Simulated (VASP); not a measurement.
Here is a VASP 6.6.1 calculation.

INCAR

```
SYSTEM = MnO
  ALGO = Normal
  EDIFF = 1E-6
  ENCUT = 600
  GGA = PE
  GGA_COMPAT = .False.
  ISIF = 2
  ISMEAR = -1
  LASPH = .True.
  LCHARG = .False.
  LREAL = .False.
  LWAVE = .False.
  NBANDS = 27
  NELM = 120
  PREC = Accurate
  SIGMA = 0.03
```

The input KPOINTS:

```
k-points
0
Gamma
  8 8 8
  0 0 0
```

POSCAR

```
MnO
1.0
    4.4448000000      2.2224000000      2.2224000000
    2.2224000000      4.4448000000      2.2224000000
    2.2224000000      2.2224000000      4.4448000000
Mn O
2 2
Direct
    0.0000000000      0.0000000000      0.0000000000
    0.5000000000      0.5000000000      0.5000000000
    0.2500000000      0.2500000000      0.2500000000
    0.7500000000      0.7500000000      0.7500000000
```

Potentials or basis: VASP PAW PBE potentials, release 64 (Mn_pv, O).

Launch:

```sh
$ cat potpaw_PBE.64/Mn_pv/POTCAR potpaw_PBE.64/O/POTCAR > POTCAR
$ mpirun -np 1 vasp_std > vasp.out
```

**Question.** Estimate the band gap on the k mesh.

**Answer.** Zero (bands 19 and 20 overlap by 0.75 eV).

**Question.** Estimate the pressure.

**Answer.** -34.1 GPa.

Caveat: the cell stands under tension; the run has no spin polarisation; semilocal functionals often make such compounds metallic where correlation or magnetic order opens a gap, which also shifts bond lengths. With open d or f shells a metallic result of PBE can be an artefact of self-interaction; +U or a hybrid may open a gap.

Timing: the PBE single point behind this (4 atoms in its input) took 7.5 min on one MPI rank of virtual AMD Turin. The host was shared with other jobs.
